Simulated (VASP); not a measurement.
# Al (Pm-3m) in VASP: settings compared

The runs below take Al through single point, relaxation of cell and atoms, with PBE, LDA, PBEsol.

Program: VASP 6.6.1. These are calculated values, not measurements. Logs are shortened: lines on timing, memory, paths and dates and some standing lists are left out, and cuts for length are marked.

## (1) The cell of the first run

The structure is cubic, space group Pm-3m (No. 221). The conventional cell has a = 2.722 Å, b = 2.722 Å, c = 2.722 Å, α = 90.00°, β = 90.00°, γ = 90.00°. Within 3.6 Å of Al (site symmetry m-3m) lie 6 Al at 2.72 Å.

## (2) Single point, PBE

The input, INCAR:

```
SYSTEM = Al
PREC     = Accurate       ! precision mode
ENCUT    = 520            ! plane-wave cutoff, eV
EDIFF    = 1E-6           ! SCF threshold, eV
ISMEAR   = -1             ! smearing method
SIGMA    = 0.05           ! smearing width, eV
LREAL    = .FALSE.        ! projectors in reciprocal space
LASPH    = .TRUE.         ! aspherical terms in the spheres
NELM     = 60             ! most SCF steps
ALGO     = Normal         ! electronic algorithm
ISIF     = 2              ! what is computed and relaxed
LWAVE    = .FALSE.        ! write WAVECAR
LCHARG   = .FALSE.        ! write CHGCAR
GGA      = PE             ! functional
NBANDS   = 8              ! bands
```

The input, KPOINTS:

```
regular mesh
0
G
  15 15 15
  0 0 0
```

The input, POSCAR:

```
Al
1.0
    2.7215709975      0.0000000000      0.0000000000
    0.0000000000      2.7215709975      0.0000000000
    0.0000000000      0.0000000000      2.7215709975
Al
1
Direct
    0.0000000000      0.0000000000      0.0000000000
```

Potentials or basis: VASP PAW PBE potentials, release 64 (Al).

Run with:

```sh
$ cat potpaw_PBE.64/Al/POTCAR > POTCAR
$ mpirun -np 1 vasp_std > vasp.out
```

OUTCAR:

```text
SYSTEM = Al
   PREC = Accurate
   ENCUT = 520
   EDIFF = 1E-6
   ISMEAR = -1
   LREAL = .FALSE.
   LASPH = .TRUE.
   NELM = 60
   ISIF = 2
   GGA = PE

 ion  position               nearest neighbor table
   1  0.000  0.000  0.000-

  LATTYP: Found a simple cubic cell.
 ALAT       =     2.7215709975

  Lattice vectors:

 A1 = (   2.7215709975,   0.0000000000,   0.0000000000)
 A2 = (   0.0000000000,   2.7215709975,   0.0000000000)
 A3 = (   0.0000000000,   0.0000000000,   2.7215709975)

Analysis of symmetry for initial positions (statically):
=====================================================================
 Subroutine PRICEL returns:
 Original cell was already a primitive cell.

 Routine SETGRP: Setting up the symmetry group for a
 simple cubic supercell.

 Subroutine GETGRP returns: Found 48 space group operations
 (whereof 48 operations were pure point group operations)
 out of a pool of 48 trial point group operations.

The static configuration has the point symmetry O_h .

Analysis of symmetry for dynamics (positions and initial velocities):
=====================================================================
 Subroutine PRICEL returns:
 Original cell was already a primitive cell.

 Routine SETGRP: Setting up the symmetry group for a
 simple cubic supercell.

 Subroutine GETGRP returns: Found 48 space group operations
 (whereof 48 operations were pure point group operations)
 out of a pool of 48 trial point group operations.

The dynamic configuration has the point symmetry O_h .

 Subroutine INISYM returns: Found 48 space group operations
 (whereof 48 operations are pure point group operations),
 and found     1 'primitive' translations

----------------------------------------------------------------------------------------

                                     Primitive cell

  volume of cell :      20.1585

  direct lattice vectors                    reciprocal lattice vectors
     2.721570998  0.000000000  0.000000000     0.367434839  0.000000000  0.000000000
     0.000000000  2.721570998  0.000000000     0.000000000  0.367434839  0.000000000
     0.000000000  0.000000000  2.721570998     0.000000000  0.000000000  0.367434839

  length of vectors
     2.721570998  2.721570998  2.721570998     0.367434839  0.367434839  0.367434839

  position of ions in fractional coordinates (direct lattice)
     0.000000000  0.000000000  0.000000000

  ion indices of the primitive-cell ions
   primitive index   ion index
                 1           1

----------------------------------------------------------------------------------------

 KPOINTS: regular mesh

Automatic generation of k-mesh.
 Grid dimensions read from file:
 generate k-points for:   15   15   15

 Generating k-lattice:

  Cartesian coordinates                     Fractional coordinates (reciprocal lattice)
     0.024495656  0.000000000  0.000000000     0.066666667  0.000000000  0.000000000
     0.000000000  0.024495656  0.000000000     0.000000000  0.066666667  0.000000000
     0.000000000  0.000000000  0.024495656     0.000000000  0.000000000  0.066666667

  Length of vectors
     0.024495656  0.024495656  0.024495656

  Shift w.r.t. Gamma in fractional coordinates (k-lattice)
     0.000000000  0.000000000  0.000000000

 Subroutine IBZKPT returns following result:
 ===========================================

 Found    120 irreducible k-points:

 Following reciprocal coordinates:
            Coordinates               Weight
  0.000000  0.000000  0.000000      1.000000
  0.066667  0.000000  0.000000      6.000000
  0.133333  0.000000  0.000000      6.000000
  0.200000  0.000000  0.000000      6.000000
  0.266667  0.000000  0.000000      6.000000
  0.333333  0.000000  0.000000      6.000000
[... 16 lines left out ...]
  0.266667  0.200000  0.000000     24.000000
  0.333333  0.200000  0.000000     24.000000
 [... further k-points ...]
   k-points           NKPTS =    120   k-points in BZ     NKDIM =    120   number of bands    NBANDS=      8
   number of dos      NEDOS =    301   number of ions     NIONS =      1
   total plane-waves  NPLWV =   8000
   dimension x,y,z NGX =    20 NGY =   20 NGZ =   20
   dimension x,y,z NGXF=    40 NGYF=   40 NGZF=   40
   ions per type =               1
   NGX,Y,Z   is equivalent  to a cutoff of  12.22, 12.22, 12.22 a.u.
   NGXF,Y,Z  is equivalent  to a cutoff of  24.43, 24.43, 24.43 a.u.
 SYSTEM =  Al
   PREC   = accura    normal or accurate (medium, high low for compatibility)
   ISTART =      0    job   : 0-new  1-cont  2-samecut
   ICHARG =      2    charge: 1-file 2-atom 10-const
   ISPIN  =      1    spin polarized calculation?
   LNONCOLLINEAR =      F non collinear calculations
   LSORBIT =      F    spin-orbit coupling
   LASPH  =      T    aspherical Exc in radial PAW
   ENCUT  =  520.0 eV  38.22 Ry    6.18 a.u.   5.06  5.06  5.06*2*pi/ulx,y,z
   NELM   =     60;   NELMIN=  2; NELMDL= -5     # of ELM steps
   EDIFF  = 0.1E-05   stopping-criterion for ELM
   LREAL  =      F    real-space projection
   EDIFFG = 0.1E-04   stopping-criterion for IOM
   NSW    =      0    number of steps for IOM
   IBRION =     -1    ionic relax: 0-MD 1-quasi-New 2-CG
   NFREE  =      0    steps in history (QN), initial steepest desc. (CG)
   ISIF   =      2    stress and relaxation
   ISYM   =      2    0-nonsym 1-usesym 2-fastsym
   POTIM  = 0.5000    time-step for ionic-motion
   TEBEG  =    0.0;   TEEND  =   0.0 temperature during run
   PSTRESS=    0.0 pullay stress
   NELECT =       3.0000    total number of electrons
   NUPDOWN=      -1.0000    fix difference up-down
   EMIN   =  10.00;   EMAX   =-10.00  energy-range for DOS
   EFERMI =   0.00;   METHOD = LEGACY
   ISMEAR =    -1;   SIGMA  =   0.05  broadening in eV -4-tet -1-fermi 0-gaus
   EFERMI_NEDOS =   21; number of points for ismear=-14 and -15
   IALGO  =     38    algorithm
   IMIX   =      4    mixing-type and parameters
     AMIX     =   0.40;   BMIX     =  1.00
     AMIX_MAG =   1.60;   BMIX_MAG =  1.00
  volume/ion in A,a.u.               =      20.16       136.04
  Fermi-wavevector in a.u.,A,eV,Ry     =   0.867552  1.639436 10.240380  0.752647
  Thomas-Fermi vector in A             =   1.986103
   LORBIT       =      0    0 simple, 1 ext, 2 COOP (PROOUT), +10 PAW based schemes
   GGA     = PE    functional components
   LHFCALC =     F    Hartree Fock is set to
   AEXX    =    0.0000 exact exchange contribution
   IVDW    =     0    specifies the selected vdW correction
   LEPSILON=     F    determine dielectric tensor
   LRPA    =     F    only Hartree local field effects (RPA)
 non-spin polarized calculation
  energy-cutoff  :      520.00
  volume of cell :       20.16
 maximum number of plane-waves:       554
   NGX = 11   NGY = 11   NGZ = 11

 number of electron       3.0000000 magnetization

 Free energy of the ion-electron system (eV)
  ---------------------------------------------------
  ext. energy  EPLUGINS =         0.00000000
  ---------------------------------------------------
  free energy    TOTEN  =        -3.37931960 eV

  energy without entropy =       -3.37656739  energy(sigma->0) =       -3.37794350

 E-fermi :   5.6246     XC(G=0):  -9.4231

 val. band max:        5.5503885839   @ k =   0.4000   0.4000   0.0667
 cond. band min:       5.7015112790   @ k =   0.4000   0.2667   0.2667
 fundamental gap:      0.1511226951
 Fermi energy:         5.6246236219

 k-point     1 :       0.0000    0.0000    0.0000
  band No.  band energies     occupation
      1      -3.8964      2.00000
      2      13.6447      0.00000
      3      13.6447      0.00000
      4      14.7787      0.00000
      5      14.7787      0.00000
      6      14.7787      0.00000
      7      21.0309      0.00000
      8      29.5948      0.00000

 k-point     2 :       0.0667    0.0000    0.0000
  band No.  band energies     occupation
      1      -3.8086      2.00000
      2      12.1459      0.00000
      3      13.7185      0.00000
      4      14.8525      0.00000
      5      14.8525      0.00000
      6      16.1030      0.00000
      7      21.4013      0.00000
      8      28.8631      0.00000

 k-point     3 :       0.1333    0.0000    0.0000
  band No.  band energies     occupation
      1      -3.5457      2.00000
      2      10.1830      0.00000
      3      13.9370      0.00000
      4      15.0739      0.00000
      5      15.0739      0.00000
      6      17.5057      0.00000
      7      22.5323      0.00000
      8      27.3331      0.00000

 k-point     4 :       0.2000    0.0000    0.0000
  band No.  band energies     occupation
      1      -3.1093      2.00000
      2       8.2563      0.00000
      3      14.2903      0.00000
      4      15.4421      0.00000
      5      15.4421      0.00000
      6      18.5683      0.00000
      7      24.2679      0.00000
      8      25.6409      0.00000

 k-point     5 :       0.2667    0.0000    0.0000
  band No.  band energies     occupation
      1      -2.5024      2.00000
      2       6.4274      0.00000
      3      14.7568      0.00000
      4      15.9547      0.00000
      5      15.9547      0.00000
      6      19.4690      0.00000
      7      23.9946      0.00000
      8      23.9946      0.00000
[... 177 lines left out ...]
 k-point    22 :       0.2000    0.2000    0.0000
  band No.  band energies     occupation
      1      -2.3255      2.00000
      2       8.3677      0.00000
      3       9.7632      0.00000
      4      16.1004      0.00000
      5      17.0354      0.00000
      6      20.9267      0.00000
      7      22.7855      0.00000
      8      25.4977      0.00000

 k-point    23 :       0.2667    0.2000    0.0000
  band No.  band energies     occupation
      1      -1.7209      2.00000
      2       7.0363      0.00000
      3       9.8205      0.00000
      4      16.6085      0.00000
      5      17.0854      0.00000
      6      19.7358      0.00000
      7      24.0037      0.00000
      8      24.4887      0.00000

 k-point    24 :       0.3333    0.2000    0.0000
  band No.  band energies     occupation
      1      -0.9520      2.00000
      2       5.4221      1.96578
      3      10.4234      0.00000
      4      16.3595      0.00000
      5      17.2522      0.00000
      6      19.5697      0.00000
      7      23.0396      0.00000
      8      24.3435      0.00000

 [... further k-points ...]
[... 5 lines left out ...]
  --------------------------------------------------------------------------------------
  -------------------------------------------------------------------------------------
  Total       -0.0021764     -0.0021764     -0.0021764     -0.0000000     -0.0000000      0.0000000
  in kB       -0.1729781     -0.1729781     -0.1729781     -0.0000000     -0.0000000      0.0000000
  external PRESSURE =      -0.1729781 kB  Pullay stress =       0.0000000 kB

 VOLUME and BASIS-vectors are now :
 -----------------------------------------------------------------------------
  energy-cutoff  :      520.00
  volume of cell :       20.16
      direct lattice vectors                 reciprocal lattice vectors
     2.721570998  0.000000000  0.000000000     0.367434839  0.000000000  0.000000000
     0.000000000  2.721570998  0.000000000     0.000000000  0.367434839  0.000000000
     0.000000000  0.000000000  2.721570998     0.000000000  0.000000000  0.367434839

 POSITION                                       TOTAL-FORCE (eV/Angst)
 -----------------------------------------------------------------------------------
      0.00000      0.00000      0.00000         0.000000      0.000000      0.000000
 -----------------------------------------------------------------------------------
    total drift:                               -0.000000      0.000000     -0.000000

  FREE ENERGIE OF THE ION-ELECTRON SYSTEM (eV)
  ---------------------------------------------------
  free  energy   TOTEN  =        -3.3793196023 eV

  energy  without entropy=       -3.3765673894  energy(sigma->0) =       -3.37794350
```

It took 8.1 s on 1 thread of AMD EPYC 7R43 (Zen 3), shared host; peak memory 0.09 GiB.

Results:

```
Free energy : -3.3793 eV
Pressure    : 0.0 GPa
```

## (3) Relaxation of cell and atoms, PBE

This run uses another cell than the first one, of 18.51 Å³/atom, 0.918 times its volume.

The input, INCAR:

```
SYSTEM = Al
PREC = Accurate ; ENCUT = 600
EDIFF = 1E-6 ; ISMEAR = -1
SIGMA = 0.05 ; LREAL = .False.
LASPH = .True. ; NELM = 60
ALGO = Normal ; ISIF = 3
LWAVE = .False. ; LCHARG = .False.
GGA = PE ; IBRION = 2
NSW = 100 ; EDIFFG = -0.005
```

The input, KPOINTS:

```
Automatic mesh
0
Gamma
  15 15 15
  0 0 0
```

The input, POSCAR:

```
Al
1.0
    2.6452642880      0.0000000000      0.0000000000
    0.0000000000      2.6452642880      0.0000000000
    0.0000000000      0.0000000000      2.6452642880
Al
1
Direct
    0.0000000000      0.0000000000      0.0000000000
```

Potentials or basis: VASP PAW PBE potentials, release 64 (Al).

Run with:

```sh
$ cat potpaw_PBE.64/Al/POTCAR > POTCAR
$ mpirun -np 1 vasp_std > vasp.out
```

It took 21 s on 1 thread of AMD EPYC 7R43 (Zen 3), shared host; peak memory 0.1 GiB.

Results (log left out):

```yaml
Free_energy: -3.3793 eV
Relaxed_volume: 20.15 Å³/atom
Relaxed_cell: a = 2.721 Å, b = 2.721 Å, c = 2.721 Å, α = 90.00°, β = 90.00°, γ = 90.00°
Space_group_after_relaxing_to_0.05_Å: Pm-3m (No. 221)
Energy_gained_by_relaxing: 27.9 meV/atom
Ionic_steps: 3
Pressure_after_relaxing: 0.0 GPa
```

Step by step:
```tsv
step	energy change (eV)	largest force (eV/Å)	pressure (GPa)	volume (Å³)
1	0.0000	0.0000	5.87	18.51
2	-0.0274	0.0000	-0.65	20.39
3	-0.0279	0.0000	0.02	20.15
```

Final structure:
```cif
data_structure
_symmetry_space_group_name_H-M 'P 1'
_symmetry_Int_Tables_number 1
_cell_length_a 2.7210
_cell_length_b 2.7210
_cell_length_c 2.7210
_cell_angle_alpha 90.000
_cell_angle_beta 90.000
_cell_angle_gamma 90.000
_cell_volume 20.15
loop_
_atom_site_label
_atom_site_type_symbol
_atom_site_fract_x
_atom_site_fract_y
_atom_site_fract_z
_atom_site_occupancy
Al1 Al 0.00000 0.00000 0.00000 1
```

Levels at points of the mesh, in eV from the Fermi level:
| k point | band 1 | band 2 | band 3 | band 4 | band 5 |
| --- | --- | --- | --- | --- | --- |
| (0.00, 0.00, 0.00) | -9.52 | 8.02 | 8.02 | 9.16 | 9.16 |

## (4) Single point, LDA (functional lda, volume scaled by 0.96)

The input, INCAR:

```
  PREC = Accurate
  ENCUT = 500
  EDIFF = 1E-6
  ISMEAR = -1
  SIGMA = 0.05
  LREAL = F
  LASPH = T
  NELM = 120
  ALGO = Normal
  ISIF = 2
  LWAVE = F
  LCHARG = T
  LELF = T
  LVHAR = T
  NBANDS = 8
  GGA_COMPAT = F
```

The input, KPOINTS:

```
regular mesh
0
Gamma
  15 15 15
```

The input, POSCAR:

```
Al
1.0
    2.6847885020      0.0000000000      0.0000000000
    0.0000000000      2.6847885020      0.0000000000
    0.0000000000      0.0000000000      2.6847885020
Al
1
Direct
    0.0000000000      0.0000000000      0.0000000000
```

Potentials or basis: VASP PAW LDA potentials, release 64 (Al).

Run with:

```sh
$ cat potpaw_LDA.64/Al/POTCAR > POTCAR
$ mpirun -np 1 vasp_std > vasp.out
```

Wall time 13 s (1 thread of Intel Xeon 8259CL, shared host); peak memory 0.12 GiB.

The run converged. Its results:

* Free energy: -3.8086 eV
* Pressure: -0.1 GPa

Levels at points of the mesh, in eV from the Fermi level:
```csv
k point,band 1,band 2,band 3,band 4,band 5
"(0.00, 0.00, 0.00)",-9.73,8.13,8.13,9.37,9.37
```

Caveat: the cell differs from its parent crystal (functional lda, volume scaled by 0.96).

(Part 1 of 2 ends here.)
